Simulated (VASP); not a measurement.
# SrB26N27 (a cell with a defect) in VASP: relaxation of the atoms with PBE

Aim: the relaxation of the atoms of SrB26N27 (a cell with a defect) with PBE.

Everything below comes from runs of VASP 6.6.1. Logs are shortened: lines on timing, memory, paths and dates and some standing lists are left out, and cuts for length are marked.

## (1) The cell of the first run

The cell holds a defect, 54 atoms: a = 7.669 Å, b = 7.669 Å, c = 7.669 Å, α = 60.00°, β = 60.00°, γ = 60.00°.

## (2) Relaxation of the atoms, PBE

INCAR reads:

```
PREC     = Accurate       # precision mode
ENCUT    = 520            # plane-wave cutoff, eV
EDIFF    = 1E-7           # SCF threshold, eV
ISMEAR   = -1             # smearing method
SIGMA    = 0.01           # smearing width, eV
LREAL    = Auto         
LASPH    = T              # aspherical terms in the spheres
NELM     = 60             # most SCF steps
ALGO     = Normal         # electronic algorithm
ISIF     = 2              # what is computed and relaxed
LWAVE    = F              # write WAVECAR
LCHARG   = F              # write CHGCAR
GGA      = PE             # functional
IBRION   = 2              # ionic algorithm
NSW      = 60             # ionic steps
EDIFFG   = -0.03          # ionic threshold
NELECT   = 224.0        
LUSENCCL = F
```

KPOINTS reads:

```
Automatic mesh
0
Gamma
  3 3 3
```

POSCAR reads:

```
SrB26N27
1.0
    0.0000000000      5.4225000000      5.4225000000
    5.4225000000      0.0000000000      5.4225000000
    5.4225000000      5.4225000000      0.0000000000
Sr B N
1 26 27
Direct
    0.0000000000      0.0000000000      0.0000000000
    0.0000000000      0.0000000000      0.3333333333
    0.0000000000      0.0000000000      0.6666666667
    0.0000000000      0.3333333333      0.0000000000
    0.0000000000      0.3333333333      0.3333333333
    0.0000000000      0.3333333333      0.6666666667
    0.0000000000      0.6666666667      0.0000000000
    0.0000000000      0.6666666667      0.3333333333
    0.0000000000      0.6666666667      0.6666666667
    0.3333333333      0.0000000000      0.0000000000
    0.3333333333      0.0000000000      0.3333333333
    0.3333333333      0.0000000000      0.6666666667
    0.3333333333      0.3333333333      0.0000000000
    0.3333333333      0.3333333333      0.3333333333
    0.3333333333      0.3333333333      0.6666666667
    0.3333333333      0.6666666667      0.0000000000
    0.3333333333      0.6666666667      0.3333333333
    0.3333333333      0.6666666667      0.6666666667
    0.6666666667      0.0000000000      0.0000000000
    0.6666666667      0.0000000000      0.3333333333
    0.6666666667      0.0000000000      0.6666666667
    0.6666666667      0.3333333333      0.0000000000
    0.6666666667      0.3333333333      0.3333333333
    0.6666666667      0.3333333333      0.6666666667
    0.6666666667      0.6666666667      0.0000000000
    0.6666666667      0.6666666667      0.3333333333
    0.6666666667      0.6666666667      0.6666666667
    0.0833333333      0.0833333333      0.0833333333
    0.0833333333      0.0833333333      0.4166666667
    0.0833333333      0.0833333333      0.7500000000
    0.0833333333      0.4166666667      0.0833333333
    0.0833333333      0.4166666667      0.4166666667
    0.0833333333      0.4166666667      0.7500000000
    0.0833333333      0.7500000000      0.0833333333
    0.0833333333      0.7500000000      0.4166666667
    0.0833333333      0.7500000000      0.7500000000
    0.4166666667      0.0833333333      0.0833333333
    0.4166666667      0.0833333333      0.4166666667
    0.4166666667      0.0833333333      0.7500000000
    0.4166666667      0.4166666667      0.0833333333
    0.4166666667      0.4166666667      0.4166666667
    0.4166666667      0.4166666667      0.7500000000
    0.4166666667      0.7500000000      0.0833333333
    0.4166666667      0.7500000000      0.4166666667
    0.4166666667      0.7500000000      0.7500000000
    0.7500000000      0.0833333333      0.0833333333
    0.7500000000      0.0833333333      0.4166666667
    0.7500000000      0.0833333333      0.7500000000
    0.7500000000      0.4166666667      0.0833333333
    0.7500000000      0.4166666667      0.4166666667
    0.7500000000      0.4166666667      0.7500000000
    0.7500000000      0.7500000000      0.0833333333
    0.7500000000      0.7500000000      0.4166666667
    0.7500000000      0.7500000000      0.7500000000
```

Potentials or basis: VASP PAW PBE potentials, release 64 (Sr_sv, B, N).

The run is started by

```
$ cat potpaw_PBE.64/Sr_sv/POTCAR potpaw_PBE.64/B/POTCAR potpaw_PBE.64/N/POTCAR > POTCAR
$ mpirun -np 1 vasp_std > vasp.out
```

OUTCAR:

```text
PREC = Accurate
   ENCUT = 520
   EDIFF = 1E-7
   ISMEAR = -1
   LREAL = Auto
   LASPH = T
   NELM = 60
   ISIF = 2
   GGA = PE
   IBRION = 2
   NSW = 60
   EDIFFG = -0.03
   NELECT = 224.0

 ion  position               nearest neighbor table
   1  0.000  0.000  0.000-  28 1.57  30 1.57  34 1.57  46 1.57   7 2.56   8 2.56  10 2.56  12 2.56
                            16 2.56  19 2.56  20 2.56  22 2.56   2 2.56   3 2.56   4 2.56   6 2.56
   2  0.000  0.000  0.333-  28 1.57  29 1.57  35 1.57  47 1.57   1 2.56
   3  0.000  0.000  0.667-  30 1.57  29 1.57  36 1.57  48 1.57   1 2.56
   4  0.000  0.333  0.000-  28 1.57  31 1.57  33 1.57  49 1.57   1 2.56
   5  0.000  0.333  0.333-  29 1.57  31 1.57  50 1.57  32 1.57
   6  0.000  0.333  0.667-  30 1.57  32 1.57  33 1.57  51 1.57   1 2.56
   7  0.000  0.667  0.000-  34 1.57  31 1.57  36 1.57  52 1.57   1 2.56
   8  0.000  0.667  0.333-  32 1.57  34 1.57  35 1.57  53 1.57   1 2.56
   9  0.000  0.667  0.667-  36 1.57  35 1.57  33 1.57  54 1.57
  10  0.333  0.000  0.000-  28 1.57  37 1.57  39 1.57  43 1.57   1 2.56
  11  0.333  0.000  0.333-  29 1.57  37 1.57  44 1.57  38 1.57
  12  0.333  0.000  0.667-  30 1.57  38 1.57  39 1.57  45 1.57   1 2.56
  13  0.333  0.333  0.000-  31 1.57  37 1.57  42 1.57  40 1.57
  14  0.333  0.333  0.333-  32 1.57  38 1.57  40 1.57  41 1.57
  15  0.333  0.333  0.667-  33 1.57  39 1.57  41 1.57  42 1.57   1 3.61
  16  0.333  0.667  0.000-  34 1.57  40 1.57  43 1.57  45 1.57   1 2.56
  17  0.333  0.667  0.333-  35 1.57  41 1.57  43 1.57  44 1.57   1 3.61
  18  0.333  0.667  0.667-  36 1.57  42 1.57  44 1.57  45 1.57   1 3.61
[... 24 lines left out ...]
  43  0.417  0.750  0.083-  10 1.57  16 1.57  17 1.57  25 1.57   1 3.00
  44  0.417  0.750  0.417-  11 1.57  18 1.57  26 1.57  17 1.57
  45  0.417  0.750  0.750-  12 1.57  16 1.57  18 1.57  27 1.57   1 3.00
  46  0.750  0.083  0.083-  19 1.57   1 1.57  20 1.57  22 1.57
  47  0.750  0.083  0.417-   2 1.57  20 1.57  21 1.57  23 1.57   1 3.00
  48  0.750  0.083  0.750-  21 1.57  19 1.57   3 1.57  24 1.57   1 3.00
  49  0.750  0.417  0.083-   4 1.57  22 1.57  23 1.57  25 1.57   1 3.00
  50  0.750  0.417  0.417-   5 1.57  24 1.57  26 1.57  23 1.57
  51  0.750  0.417  0.750-   6 1.57  22 1.57  24 1.57  27 1.57   1 3.00
  52  0.750  0.750  0.083-  25 1.57  19 1.57   7 1.57  26 1.57   1 3.00
  53  0.750  0.750  0.417-   8 1.57  20 1.57  26 1.57  27 1.57   1 3.00
  54  0.750  0.750  0.750-  27 1.57  21 1.57  25 1.57   9 1.57

 -----------------------------------------------------------------------------
|                                                                             |
|           W    W    AA    RRRRR   N    N  II  N    N   GGGG   !!!           |
|           W    W   A  A   R    R  NN   N  II  NN   N  G    G  !!!           |
|           W    W  A    A  R    R  N N  N  II  N N  N  G       !!!           |
|           W WW W  AAAAAA  RRRRR   N  N N  II  N  N N  G  GGG   !            |
|           WW  WW  A    A  R   R   N   NN  II  N   NN  G    G                |
|           W    W  A    A  R    R  N    N  II  N    N   GGGG   !!!           |
|                                                                             |
|     The distance between some ions is very small. Please check the          |
|     nearest-neighbor list in the OUTCAR file.                               |
[... 271 lines left out ...]
  energy without entropy =     -414.40667497  energy(sigma->0) =     -414.40667497

------------------------ aborting loop because EDIFF is reached ----------------------------------------

  FORCE on cell =-STRESS in cart. coord.  units (eV):
  Direction    XX          YY          ZZ          XY          YZ          ZX
  --------------------------------------------------------------------------------------
  -------------------------------------------------------------------------------------
  Total       98.5998961     98.5998961     98.5998961     -0.0000000     -0.0000000     -0.0000000
  in kB      495.4026916    495.4026916    495.4026916     -0.0000000     -0.0000000     -0.0000000
  external PRESSURE =     495.4026916 kB  Pullay stress =       0.0000000 kB
[... 245 lines left out ...]
  FREE ENERGIE OF THE ION-ELECTRON SYSTEM (eV)
  ---------------------------------------------------
  free  energy   TOTEN  =      -414.9107791917 eV

  energy  without entropy=     -414.9107791917  energy(sigma->0) =     -414.91077919

 E-fermi :  10.3335     XC(G=0): -12.9896

 val. band max:        9.9828786659   @ k =  -0.3333   0.3333   0.0000
 cond. band min:      12.0167711575   @ k =   0.3333   0.3333   0.0000
 fundamental gap:      2.0338924916
 Fermi energy:        10.3334753310

 k-point     1 :       0.0000    0.0000    0.0000
  band No.  band energies     occupation
      1     -24.4649      2.00000
      2     -12.7299      2.00000
      3     -10.7615      2.00000
      4     -10.7615      2.00000
      5     -10.7615      2.00000
      6     -10.5463      2.00000
[... 497 lines left out ...]
    123      15.6387      0.00000
    124      15.6819      0.00000
 [bands above 124 left out]

[... ionic steps 4 to 10 ...]

--------------------------------------- Ionic step       11  -------------------------------------------

 number of electron     223.9999982 magnetization

------------------------ aborting loop because EDIFF is reached ----------------------------------------
[... 171 lines left out ...]
--------------------------------------- Ionic step       13  -------------------------------------------

 number of electron     223.9999982 magnetization

 Free energy of the ion-electron system (eV)
  ---------------------------------------------------
  ext. energy  EPLUGINS =         0.00000000
  ---------------------------------------------------
  free energy    TOTEN  =      -439.71127289 eV

  energy without entropy =     -439.71127289  energy(sigma->0) =     -439.71127289

 E-fermi :   9.6125     XC(G=0): -12.9745

 val. band max:        9.3670951837   @ k =  -0.3333   0.3333   0.0000
 cond. band min:      12.2332992565   @ k =   0.3333   0.3333   0.0000
 fundamental gap:      2.8662040728
 Fermi energy:         9.6124980161

 k-point     1 :       0.0000    0.0000    0.0000
  band No.  band energies     occupation
      1     -23.2573      2.00000
      2     -12.7432      2.00000
      3     -10.7447      2.00000
      4     -10.7447      2.00000
      5     -10.7447      2.00000
      6     -10.4433      2.00000
[... 497 lines left out ...]
    123      15.8611      0.00000
    124      15.9216      0.00000
 [bands above 124 left out]

------------------------ aborting loop because EDIFF is reached ----------------------------------------

  FORCE on cell =-STRESS in cart. coord.  units (eV):
  Direction    XX          YY          ZZ          XY          YZ          ZX
  --------------------------------------------------------------------------------------
  -------------------------------------------------------------------------------------
  Total       70.6495372     70.6495372     70.6495372      0.0000000      0.0000000      0.0000000
  in kB      354.9696529    354.9696529    354.9696529      0.0000000      0.0000000      0.0000000
  external PRESSURE =     354.9696529 kB  Pullay stress =       0.0000000 kB
[... 69 lines left out ...]
  FREE ENERGIE OF THE ION-ELECTRON SYSTEM (eV)
  ---------------------------------------------------
  free  energy   TOTEN  =      -439.7112728861 eV

  energy  without entropy=     -439.7112728861  energy(sigma->0) =     -439.71127289

 reached required accuracy - stopping structural energy minimisation
```

Wall time 18 min (1 × NVIDIA H100 80GB with 1 thread of AMD EPYC 7R13 (Zen 3), shared host); peak memory 1.5 GiB.

What came out:

| Property | Result |
| --- | --- |
| Free energy | -439.7113 eV |
| Largest force after relaxing | 0.019 eV/Å |

Forces in eV/Å, atoms in the order of the input:
```
Sr   0.000  0.000  0.000
B   -0.010 -0.010  0.002
B    0.010  0.010  0.002
B   -0.010  0.002 -0.010
B   -0.008  0.008  0.008
B   -0.002  0.010 -0.010
B    0.010  0.002  0.010
B   -0.002 -0.010  0.010
B   -0.006  0.006  0.006
B    0.002 -0.010 -0.010
B    0.008 -0.008  0.008
B    0.010 -0.002 -0.010
B    0.008  0.008 -0.008
B   -0.008 -0.008 -0.008
B    0.000  0.000  0.019
B    0.010 -0.010 -0.002
B    0.000  0.019  0.000
B   -0.019  0.000  0.000
B    0.002  0.010  0.010
B   -0.010 -0.002  0.010
B    0.006 -0.006  0.006
B   -0.010  0.010 -0.002
B    0.019  0.000  0.000
B    0.000 -0.019  0.000
B    0.006  0.006 -0.006
B    0.000  0.000 -0.019
B   -0.006 -0.006 -0.006
N    0.003  0.003  0.003
N    0.000  0.000  0.011
N   -0.003 -0.003  0.003
N    0.000  0.011  0.000
N   -0.011  0.000  0.000
N    0.000  0.000 -0.001
N   -0.003  0.003 -0.003
N    0.000 -0.001  0.000
N    0.001  0.000  0.000
N    0.011  0.000  0.000
N    0.000 -0.011  0.000
N    0.000  0.000 -0.001
N    0.000  0.000 -0.011
N   -0.011 -0.011 -0.011
N    0.011  0.011 -0.011
N    0.000 -0.001  0.000
N    0.011 -0.011  0.011
N    0.001  0.000  0.000
N    0.003 -0.003 -0.003
N   -0.001  0.000  0.000
N    0.000  0.001  0.000
N   -0.001  0.000  0.000
N   -0.011  0.011  0.011
N    0.000  0.001  0.000
N    0.000  0.000  0.001
N    0.000  0.000  0.001
N    0.000  0.000  0.000
```

Final structure:
```yaml
crystal:
  lattice:
    - [0.00000, 5.42250, 5.42250]
    - [5.42250, 0.00000, 5.42250]
    - [5.42250, 5.42250, 0.00000]
  atoms:
    - { symbol: Sr, position: [0.00000, 0.00000, 0.00000] }
    - { symbol: B, position: [0.00442, 0.00442, 0.33441] }
    - { symbol: B, position: [0.00442, 0.00442, 0.65674] }
    - { symbol: B, position: [0.00442, 0.33441, 0.00442] }
    - { symbol: B, position: [0.00038, 0.33321, 0.33321] }
    - { symbol: B, position: [0.00442, 0.33441, 0.65674] }
    - { symbol: B, position: [0.00442, 0.65674, 0.00442] }
    - { symbol: B, position: [0.00442, 0.65674, 0.33441] }
    - { symbol: B, position: [0.00077, 0.66641, 0.66641] }
    - { symbol: B, position: [0.33441, 0.00442, 0.00442] }
    - { symbol: B, position: [0.33321, 0.00038, 0.33321] }
    - { symbol: B, position: [0.33441, 0.00442, 0.65674] }
    - { symbol: B, position: [0.33321, 0.33321, 0.00038] }
    - { symbol: B, position: [0.33321, 0.33321, 0.33321] }
    - { symbol: B, position: [0.33308, 0.33308, 0.66692] }
    - { symbol: B, position: [0.33441, 0.65674, 0.00442] }
    - { symbol: B, position: [0.33308, 0.66692, 0.33308] }
    - { symbol: B, position: [0.33308, 0.66692, 0.66692] }
    - { symbol: B, position: [0.65674, 0.00442, 0.00442] }
    - { symbol: B, position: [0.65674, 0.00442, 0.33441] }
    - { symbol: B, position: [0.66641, 0.00077, 0.66641] }
    - { symbol: B, position: [0.65674, 0.33441, 0.00442] }
    - { symbol: B, position: [0.66692, 0.33308, 0.33308] }
    - { symbol: B, position: [0.66692, 0.33308, 0.66692] }
    - { symbol: B, position: [0.66641, 0.66641, 0.00077] }
    - { symbol: B, position: [0.66692, 0.66692, 0.33308] }
    - { symbol: B, position: [0.66641, 0.66641, 0.66641] }
    - { symbol: N, position: [0.10609, 0.10609, 0.10609] }
    - { symbol: N, position: [0.08198, 0.08198, 0.41802] }
    - { symbol: N, position: [0.10609, 0.10609, 0.68174] }
    - { symbol: N, position: [0.08198, 0.41802, 0.08198] }
    - { symbol: N, position: [0.08198, 0.41802, 0.41802] }
    - { symbol: N, position: [0.08446, 0.41510, 0.75022] }
    - { symbol: N, position: [0.10609, 0.68174, 0.10609] }
    - { symbol: N, position: [0.08446, 0.75022, 0.41510] }
    - { symbol: N, position: [0.08446, 0.75022, 0.75022] }
    - { symbol: N, position: [0.41802, 0.08198, 0.08198] }
    - { symbol: N, position: [0.41802, 0.08198, 0.41802] }
    - { symbol: N, position: [0.41510, 0.08446, 0.75022] }
    - { symbol: N, position: [0.41802, 0.41802, 0.08198] }
    - { symbol: N, position: [0.41671, 0.41671, 0.41671] }
    - { symbol: N, position: [0.41671, 0.41671, 0.74988] }
    - { symbol: N, position: [0.41510, 0.75022, 0.08446] }
    - { symbol: N, position: [0.41671, 0.74988, 0.41671] }
    - { symbol: N, position: [0.41510, 0.75022, 0.75022] }
    - { symbol: N, position: [0.68174, 0.10609, 0.10609] }
    - { symbol: N, position: [0.75022, 0.08446, 0.41510] }
    - { symbol: N, position: [0.75022, 0.08446, 0.75022] }
    - { symbol: N, position: [0.75022, 0.41510, 0.08446] }
    - { symbol: N, position: [0.74988, 0.41671, 0.41671] }
    - { symbol: N, position: [0.75022, 0.41510, 0.75022] }
    - { symbol: N, position: [0.75022, 0.75022, 0.08446] }
    - { symbol: N, position: [0.75022, 0.75022, 0.41510] }
    - { symbol: N, position: [0.75000, 0.75000, 0.75000] }
```

Caveat: the cell carries a net charge on a neutralising background, which shifts energy and pressure; the cell is charged against a uniform background, so pressure and absolute levels hang on convention.
